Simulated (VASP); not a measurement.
# C (R-3m) in VASP: single point with revPBE+D3(BJ)

Aim: the single point of C with revPBE+D3(BJ).

All numbers are computed with VASP 6.6.1; they aren't measurements. Logs are shortened: lines on timing, memory, paths and dates and some standing lists are left out, and cuts for length are marked.

### 1 The cell of the first run

The structure is trigonal, space group R-3m (No. 166). The conventional cell has a = 2.470 Å, b = 2.470 Å, c = 19.766 Å, α = 90.00°, β = 90.00°, γ = 120.00°. Within 1.9 Å of C (site symmetry 3m) lie 3 C at 1.43 Å. C (site symmetry 3m) has 3 C at 1.43 Å within 1.9 Å.

### 2 Single point, revPBE+D3(BJ)

INCAR

```
SYSTEM = C
PREC = Accurate
ENCUT = 520
EDIFF = 1E-6
ISMEAR = 1
SIGMA = 0.05
LREAL = .FALSE.
LASPH = .TRUE.
NELM = 60
ALGO = Normal
ISIF = 2
LWAVE = .FALSE.
LCHARG = .FALSE.
GGA = RE
IVDW = 12
NBANDS = 16
```

KPOINTS

```
regular mesh
0
G
  12 12 12
  0 0 0
```

POSCAR

```
C
1.0
    1.2352018160      0.7131441010      6.5887004308
   -1.2352018160      0.7131441010      6.5887004308
    0.0000000000     -1.4262882019      6.5887004308
C
4
Direct
    0.0811935120      0.0811935120      0.0811935120
    0.7478960502      0.7478960502      0.7478960502
    0.2521039498      0.2521039498      0.2521039498
    0.9188064880      0.9188064880      0.9188064880
```

Potentials or basis: VASP PAW PBE potentials, release 64 (C).

The run is started by

```bash
cat potpaw_PBE.64/C/POTCAR > POTCAR
mpirun -np 1 vasp_std > vasp.out
```

OUTCAR:

```text
SYSTEM = C
   PREC = Accurate
   ENCUT = 520
   EDIFF = 1E-6
   ISMEAR = 1
   LREAL = .FALSE.
   LASPH = .TRUE.
   NELM = 60
   ISIF = 2
   GGA = RE
   IVDW = 12
 IVDW          = 12

 ion  position               nearest neighbor table
   1  0.081  0.081  0.081-   2 1.43   2 1.43   2 1.43
   2  0.748  0.748  0.748-   1 1.43   1 1.43   1 1.43
   3  0.252  0.252  0.252-   4 1.43   4 1.43   4 1.43
   4  0.919  0.919  0.919-   3 1.43   3 1.43   3 1.43

  LATTYP: Found a trigonal (rhomboedric) cell.
 ALAT       =     6.7413108074
 COS(alpha) =     0.9328544652

  Lattice vectors:

 A1 = (   1.2352018160,   0.7131441010,   6.5887004308)
 A2 = (  -1.2352018160,   0.7131441010,   6.5887004308)
 A3 = (   0.0000000000,  -1.4262882019,   6.5887004308)

Analysis of symmetry for initial positions (statically):
=====================================================================
 Subroutine PRICEL returns:
 Original cell was already a primitive cell.

 Routine SETGRP: Setting up the symmetry group for a
 trigonal (rhombohedral) supercell.

 Subroutine GETGRP returns: Found 12 space group operations
 (whereof 12 operations were pure point group operations)
 out of a pool of 12 trial point group operations.

The static configuration has the point symmetry D_3d.

Analysis of symmetry for dynamics (positions and initial velocities):
=====================================================================
 Subroutine PRICEL returns:
 Original cell was already a primitive cell.

 Routine SETGRP: Setting up the symmetry group for a
 trigonal (rhombohedral) supercell.

 Subroutine GETGRP returns: Found 12 space group operations
 (whereof 12 operations were pure point group operations)
 out of a pool of 12 trial point group operations.

The dynamic configuration has the point symmetry D_3d.

 Subroutine INISYM returns: Found 12 space group operations
 (whereof 12 operations are pure point group operations),
 and found     1 'primitive' translations

----------------------------------------------------------------------------------------

                                     Primitive cell

  volume of cell :      34.8230

  direct lattice vectors                    reciprocal lattice vectors
     1.235201816  0.713144101  6.588700431     0.404792151  0.233706857  0.050591666
    -1.235201816  0.713144101  6.588700431    -0.404792151  0.233706857  0.050591666
[... 89 lines left out ...]
   EDIFF  = 0.1E-05   stopping-criterion for ELM
   LREAL  =      F    real-space projection
   EDIFFG = 0.1E-04   stopping-criterion for IOM
   NSW    =      0    number of steps for IOM
   IBRION =     -1    ionic relax: 0-MD 1-quasi-New 2-CG
   NFREE  =      0    steps in history (QN), initial steepest desc. (CG)
   ISIF   =      2    stress and relaxation
   ISYM   =      2    0-nonsym 1-usesym 2-fastsym
   POTIM  = 0.5000    time-step for ionic-motion
   TEBEG  =    0.0;   TEEND  =   0.0 temperature during run
   PSTRESS=    0.0 pullay stress
   NELECT =      16.0000    total number of electrons
   NUPDOWN=      -1.0000    fix difference up-down
   EMIN   =  10.00;   EMAX   =-10.00  energy-range for DOS
   EFERMI =   0.00;   METHOD = LEGACY
   ISMEAR =     1;   SIGMA  =   0.05  broadening in eV -4-tet -1-fermi 0-gaus
   EFERMI_NEDOS =   21; number of points for ismear=-14 and -15
   IALGO  =     38    algorithm
   IMIX   =      4    mixing-type and parameters
     AMIX     =   0.40;   BMIX     =  1.00
     AMIX_MAG =   1.60;   BMIX_MAG =  1.00
  volume/ion in A,a.u.               =       8.71        58.75
  Fermi-wavevector in a.u.,A,eV,Ry     =   1.263260  2.387215 21.712529  1.595826
  Thomas-Fermi vector in A             =   2.396626
   LORBIT       =      0    0 simple, 1 ext, 2 COOP (PROOUT), +10 PAW based schemes
   GGA     = RE    functional components
   LHFCALC =     F    Hartree Fock is set to
   AEXX    =    0.0000 exact exchange contribution
   IVDW    =    12    specifies the selected vdW correction
   LEPSILON=     F    determine dielectric tensor
   LRPA    =     F    only Hartree local field effects (RPA)
 non-spin polarized calculation
 Methfessel and Paxton  Order N= 1 SIGMA  =   0.05
  energy-cutoff  :      520.00
  volume of cell :       34.82
 maximum number of plane-waves:       955
   NGX = 25   NGY = 25   NGZ = 25

 number of electron      16.0000000 magnetization

 Free energy of the ion-electron system (eV)
  ---------------------------------------------------
  ext. energy  EPLUGINS =         0.00000000
  ---------------------------------------------------
  free energy    TOTEN  =       -35.32183672 eV

  energy without entropy =      -35.32187699  energy(sigma->0) =      -35.32185015

 E-fermi :   4.7745     XC(G=0): -10.2542

 val. band max:        4.7325970117   @ k =  -0.3333   0.3333   0.0000
 cond. band min:       5.0685424313   @ k =  -0.3333   0.3333   0.0000
 fundamental gap:      0.3359454196
 Fermi energy:         4.7744657028

 k-point     1 :       0.0000    0.0000    0.0000
  band No.  band energies     occupation
      1     -14.7814      2.00000
      2     -14.4365      2.00000
      3      -3.6265      2.00000
      4      -1.4915      2.00000
      5       1.9059      2.00000
      6       1.9059      2.00000
[... 433 lines left out ...]
      3      -7.9656      2.00000
      4      -7.8352      2.00000
      5      -3.3013      2.00000
      6      -3.2644      2.00000
[... 8 lines left out ...]
     15      17.4590      0.00000
     16      19.6378      0.00000

 [... further k-points ...]

------------------------ aborting loop because EDIFF is reached ----------------------------------------

 Edisp (eV)   -1.28493

 E8    (eV) :    -0.7361

  FORCE on cell =-STRESS in cart. coord.  units (eV):
  Direction    XX          YY          ZZ          XY          YZ          ZX
  --------------------------------------------------------------------------------------
  -------------------------------------------------------------------------------------
  Total       0.16678     0.16678    -0.02326     0.00000    -0.00000    -0.00000
  in kB       7.67347     7.67347    -1.07017     0.00000    -0.00000    -0.00000
  external pressure =        4.76 kB  Pullay stress =        0.00 kB

 VOLUME and BASIS-vectors are now :
 -----------------------------------------------------------------------------
  energy-cutoff  :      520.00
  volume of cell :       34.82
      direct lattice vectors                 reciprocal lattice vectors
     1.235201816  0.713144101  6.588700431     0.404792151  0.233706857  0.050591666
    -1.235201816  0.713144101  6.588700431    -0.404792151  0.233706857  0.050591666
     0.000000000 -1.426288202  6.588700431     0.000000000 -0.467413715  0.050591666

 POSITION                                       TOTAL-FORCE (eV/Angst)
 -----------------------------------------------------------------------------------
      0.00000      0.00000      1.60488         0.000000      0.000000      0.000026
      0.00000      0.00000     14.78299         0.000000      0.000000      0.000124
      0.00000      0.00000      4.98311         0.000000     -0.000000     -0.000124
      0.00000      0.00000     18.16122         0.000000     -0.000000     -0.000026
 -----------------------------------------------------------------------------------
    total drift:                               -0.000000      0.000000      0.000000

  FREE ENERGIE OF THE ION-ELECTRON SYSTEM (eV)
  ---------------------------------------------------
  free  energy   TOTEN  =       -36.6067700539 eV

  energy  without entropy=      -36.6068103186  energy(sigma->0) =      -36.60678348
```

stdout:

```text
POSCAR found type information on POSCAR C
 POSCAR found :  1 types and       4 ions
 scaLAPACK will be used
 -----------------------------------------------------------------------------
|                                                                             |
|                                                                             |
|     You enforced a specific xc type in the INCAR file but a different       |
|     I HOPE YOU KNOW WHAT YOU ARE DOING!                                     |
|                                                                             |
 -----------------------------------------------------------------------------

 LDA part: xc-table for (Slater+PW92), standard interpolation
 POSCAR, INCAR and KPOINTS ok, starting setup
 FFT: planning ... GRIDC
 FFT: planning ... GRID_SOFT
 FFT: planning ... GRID
 WAVECAR not read
 entering main loop
```

It took 5.3 min on 1 thread of Intel Xeon Platinum 8488C (Sapphire Rapids), shared host; peak memory 0.35 GiB.

Results:

```
Free energy                : -36.6068 eV
Pressure                   : 0.5 GPa
Dispersion energy per atom : -0.321 eV
```

Caveat: the PAW data sets were made with another functional, which shifts forces and pressure a little.
